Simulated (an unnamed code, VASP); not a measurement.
TaN in VASP and in the unnamed code

File INCAR:

```
ALGO = Normal
EDIFF = 1E-6
ENCUT = 1330
GGA_COMPAT = F
ISIF = 2
ISMEAR = -1
LASPH = T
LCHARG = F
LDAU = T
LDAUJ = 0 0
LDAUL = 2 -1
LDAUPRINT = 1
LDAUTYPE = 2
LDAUU = 2 0
LMAXMIX = 4
LREAL = F
LWAVE = F
NBANDS = 16
NELM = 200
PREC = Accurate
SIGMA = 0.05
```

Contents of KPOINTS:

```
k-points
0
Gamma
  10 10 9
```

POSCAR

```
TaN
1.0
    2.9380000000      0.0000000000      0.0000000000
   -1.4690000000      2.5443826363      0.0000000000
    0.0000000000      0.0000000000      2.8830000000
Ta N
1 1
Direct
    0.0000000000      0.0000000000      0.5000000000
    0.6666666667      0.3333333333      0.0000000000
```

The input input.yaml:

```yaml
crystal:
  lattice:
    - [2.938, 0.0, 0.0]
    - [-1.469, 2.5443826363, 0.0]
    - [0.0, 0.0, 2.883]
  atoms:
    - { symbol: Ta, position: [0.0, 0.0, 0.5] }
    - { symbol: "N", position: [0.6666666667, 0.3333333333, 0.0] }
hamiltonian:
  xc: lda
  pseudopotentials: { kind: paw }
  hubbard: { sites: [{ species: Ta, l: d, u_eff: 2.0 }] }
kpoints:
  mp_grid: { grid: [10, 10, 9] }
  band_path:
    path:
      - [[0.0, 0.0, 0.0], [0.5, 0.0, 0.0], [0.3333333333, 0.3333333333, 0.0], [0.0, 0.0, 0.0], [0.0, 0.0, 0.5], [0.5, 0.0, 0.5], [0.3333333333, 0.3333333333, 0.5], [0.0, 0.0, 0.5]]
      - [[0.5, 0.0, 0.5], [0.5, 0.0, 0.0]]
      - [[0.3333333333, 0.3333333333, 0.0], [0.3333333333, 0.3333333333, 0.5]]
    npoints: 14
scf:
  occupations: { method: fermi_dirac, width: 0.05 }
  n_extra_bands: 6
output:
  forces: true
  stress: true
  eigenvalues: true
  fatbands: false
```

Alike in both runs: functional LDA; k mesh 10 × 10 × 9; occupations fermi-dirac, width 0.05 eV; no spin polarisation; Hubbard terms Ta d U = 2.0 eV.

```csv
,VASP,unnamed code
version,VASP 6.6.1,unnamed code
potentials or method,"VASP PAW LDA potentials, release 64 (Ta_sv_GW, N_h)",unnamed-code PAW
plane-wave cutoff (eV),1330,420
valence electrons in the cell,18,18
task,single point,band structure
```

The unnamed code gave:

```
gap on the k mesh at the Fermi level (eV)                     : none
pressure (GPa)                                                : -9.9
traceless stress, the component that is largest in VASP (GPa) : -1.46
```

Question: Estimate VASP's values.

Answer: gap on the k mesh at the Fermi level (eV): none; pressure (GPa): -4.1; traceless stress, the component that is largest in VASP (GPa): -0.49.

LDA's correlation is that of Perdew and Zunger in VASP and of Perdew and Wang (1992) in the unnamed code. The programs project onto different local orbitals, so the same U acts differently, and such runs can settle in different states. A gap of «none» marks a metal or a gap that the smearing closes.

Spin-orbit coupling is off throughout.

Time and hardware:

|  | VASP | unnamed code |
| --- | --- | --- |
| wall time | not given | 3.2 s |
| run on | 1 core | 2 threads |
| processor | Intel Xeon Platinum 8259CL (Skylake/Cascade Lake) | Arm Neoverse V2 |
| launch command | `mpirun -np 1 vasp_std > vasp.out` | `dft run input.yaml --threads 2 --pin off --max-ram 5632MiB --backend cpu --events-out ev --progress --plain --runs-dir out` |

Each time is that of a single run on a host shared with other jobs, which can slow it. A run may also have computed things that aren't shown. The unnamed code was a development build.
